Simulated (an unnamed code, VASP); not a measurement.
# One calculation of Cd3HgO4, two programs

```
Cd Hg O
1.0
     3.38917    0.00000    0.00000
     0.00000    3.38917    0.00000
     0.00000    0.00000    9.68961
Cd Hg O
3 1 4
Direct
  0.00000 0.00000 0.74639
  0.00000 0.00000 0.25361
  0.50000 0.50000 0.50000
  0.50000 0.50000 0.00000
  0.00000 0.00000 0.00000
  0.50000 0.50000 0.25634
  0.00000 0.00000 0.50000
  0.50000 0.50000 0.74366
```

Alike in both runs: task single point; functional PBE; k mesh 6 × 6 × 2; occupations gaussian, width 0.1 eV; no spin polarisation.

|  | VASP | unnamed code |
| --- | --- | --- |
| version | VASP 6.6.1 | unnamed code |
| potentials or method | VASP PAW PBE potentials, release 64 (Cd, Hg, O) | scalar-relativistic, plane waves, PAW |
| plane-wave cutoff (eV) | 600 | 420 |
| valence electrons in the cell | 72 | 104 |

|  | VASP | unnamed code | unnamed code less VASP |
| --- | --- | --- | --- |
| gap on the k mesh at the Fermi level (eV) | none | none | - |
| pressure (GPa) | 0.9 | 0.0 | -0.93 |
| traceless stress, the component that is largest in VASP (GPa) | -0.16 | -0.10 | +0.065 |
| rms of the force components (eV/Å) | 0.015 | 0.013 | -0.0018 |

Atom by atom the forces differ by 0.006 eV/Å (rms over components). A gap of «none» marks a metal or a gap that the smearing closes. VASP's potentials hold 72 valence electrons a cell and the unnamed code's 104, so a difference there can come from the potentials and not from the codes.

Spin-orbit coupling is off throughout.

Time and hardware:

|  | VASP | unnamed code |
| --- | --- | --- |
| wall time | not given | 1.8 s |
| run on | 1 core | 4 threads |
| processor | virtual AMD Turin | Intel Xeon Platinum 8259CL (Skylake/Cascade Lake) |
| launch command | `mpirun -np 1 vasp_std > vasp.out` | `dft run input.yaml --threads 4 --pin off --max-ram 8192MiB --backend cpu --events-out ev --progress --plain --runs-dir out` |

Each time is that of a single run on a shared host, so it is rough. A time includes anything else that the run computed. The unnamed code was a development build. These times show the scale of the cost.
